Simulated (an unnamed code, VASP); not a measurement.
FeO in VASP and in the unnamed code

Contents of INCAR:

```
PREC = Accurate ; ENCUT = 600
EDIFF = 1E-6 ; ISMEAR = 0
SIGMA = 0.05 ; LREAL = F
LASPH = T ; NELM = 200
ALGO = Normal ; ISIF = 2
LWAVE = F ; LCHARG = T
ISPIN = 2 ; MAGMOM = 3.63 -3.63 0 0
LORBIT = 11 ; LMAXMIX = 4
LDAU = T ; LDAUTYPE = 2
LDAUL = 2 -1 ; LDAUU = 1 0
LDAUJ = 0 0 ; LDAUPRINT = 1
GGA = CA ; LELF = T
LVHAR = T ; NBANDS = 26
GGA_COMPAT = F
```

The input KPOINTS:

```
Automatic mesh
0
Gamma
  8 8 4
```

Contents of POSCAR:

```
FeO
1.0
    1.5176821100      0.8762341800      2.5157945800
   -1.5176821100      0.8762341800      2.5157945800
    0.0000000000     -3.5049367000      5.0315891600
Fe O
2 2
Direct
    0.0000000000      0.0000000000      0.0000000000
    0.0000000000      0.0000000000      0.5000000000
    0.5000000000      0.5000000000      0.2500000000
    0.5000000000      0.5000000000      0.7500000000
```

Input for the unnamed code:

```yaml
crystal:
  lattice:
    - [1.51768211, 0.87623418, 2.51579458]
    - [-1.51768211, 0.87623418, 2.51579458]
    - [0.0, -3.5049367, 5.03158916]
  atoms:
    - { symbol: Fe, position: [0.0, 0.0, 0.0], spin: 4.0 }
    - { symbol: O, position: [0.5, 0.5, 0.25] }
    - { symbol: Fe, position: [0.0, 0.0, 0.5], spin: -4.0 }
    - { symbol: O, position: [0.5, 0.5, 0.75] }
basis:
  ecutwfc: 420
  ecutrho_ratio: 4
kpoints:
  mp_grid: { grid: [8, 8, 4] }
hamiltonian:
  xc: lda
  hubbard:
    sites:
      - { site: 0, l: d, u_eff: 1.0, starting_ns: [{ spin: up, occupation_matrix: s0up }, { spin: down, occupation_matrix: s0down }] }
      - { site: 2, l: d, u_eff: 1.0, starting_ns: [{ spin: up, occupation_matrix: s2up }, { spin: down, occupation_matrix: s2down }] }
    occupation_matrices:
      s0up:
        matrix:
          - [0.97, 0.0, 0.0, 0.0, 0.0]
          - [0.0, 0.97, 0.0, 0.0, 0.0]
          - [0.0, 0.0, 0.97, 0.0, 0.0]
          - [0.0, 0.0, 0.0, 0.97, 0.0]
          - [0.0, 0.0, 0.0, 0.0, 0.97]
      s0down:
        matrix:
          - [0.02, 0.0, 0.0, 0.0, 0.0]
          - [0.0, 0.19725, 0.0, 0.0, -0.3701]
          - [0.0, 0.0, 0.02, 0.0, 0.0]
          - [0.0, 0.0, 0.0, 0.02, 0.0]
          - [0.0, -0.3701, 0.0, 0.0, 0.79275]
      s2up:
        matrix:
          - [0.02, 0.0, 0.0, 0.0, 0.0]
          - [0.0, 0.19792, 0.0, 0.0, -0.37063]
          - [0.0, 0.0, 0.02, 0.0, 0.0]
          - [0.0, 0.0, 0.0, 0.02, 0.0]
          - [0.0, -0.37063, 0.0, 0.0, 0.79208]
      s2down:
        matrix:
          - [0.97, 0.0, 0.0, 0.0, 0.0]
          - [0.0, 0.97, 0.0, 0.0, 0.0]
          - [0.0, 0.0, 0.97, 0.0, 0.0]
          - [0.0, 0.0, 0.0, 0.97, 0.0]
          - [0.0, 0.0, 0.0, 0.0, 0.97]
    ns_hold: { iters: 10 }
scf:
  occupations: { method: gaussian, width: 0.05 }
  lower_state_search: "off"
  max_iter: 150
output:
  forces: true
  stress: true
  eigenvalues: true
  populations: true
  hubbard: { sites: [{ site: 0, l: d }, { site: 2, l: d }] }
  write_density: true
  write_potential: true
  elf: true
  volumetric_format: npy
magnetization:
  spin_polarized: true
```

Alike in both runs: task single point; functional LDA; k mesh 8 × 8 × 4; occupations gaussian, width 0.05 eV; collinear spin; Hubbard terms Fe d U = 1.0 eV.

```csv
,VASP,unnamed code
version,VASP 6.6.1,unnamed code
potentials or method,"VASP PAW LDA potentials, release 64 (Fe, O)","scalar-relativistic, plane waves, PAW"
plane-wave cutoff (eV),600,420
valence electrons in the cell,28,44
```

The unnamed code gave:

- gap on the k mesh at the Fermi level (eV): none
- pressure (GPa): -16.2
- net moment per atom (μB): 0.00
- size of the moment on the site where the two differ most (μB): 3.30

Problem. Estimate VASP's values.

Solution. gap on the k mesh at the Fermi level (eV): none; pressure (GPa): -17.1; net moment per atom (μB): 0.00; size of the moment on the site where the two differ most (μB): 3.45.

LDA's correlation is that of Perdew and Zunger in VASP and of Perdew and Wang (1992) in the unnamed code. Site moments also hang on the region over which each program counts them. The programs project onto different local orbitals, so the same U acts differently, and such runs can settle in different states. A gap of «none» marks a metal or a gap that the smearing closes. VASP's potentials hold 28 valence electrons a cell and the unnamed code's 44, so a difference there can come from the potentials and not from the codes. The unnamed code's warnings: filled band counts differ across k points, specified occupation not kept, symmetry narrowed by occupation matrices.

Cost of the runs:

|  | VASP | unnamed code |
| --- | --- | --- |
| wall time | not given | 20 s |
| run on | 1 core | 2 threads |
| processor | virtual AMD Turin | Arm Neoverse V1 |
| launch command | `mpirun -np 1 vasp_std > vasp.out` | `dft run input.yaml --threads 2 --pin off --max-ram 3072MiB --backend cpu --events-out ev --progress --plain --runs-dir out` |

Each time is that of a single run on a host shared with other jobs, which can slow it. A time includes anything else that the run computed. The unnamed code was a development build. These times show the scale of the cost.
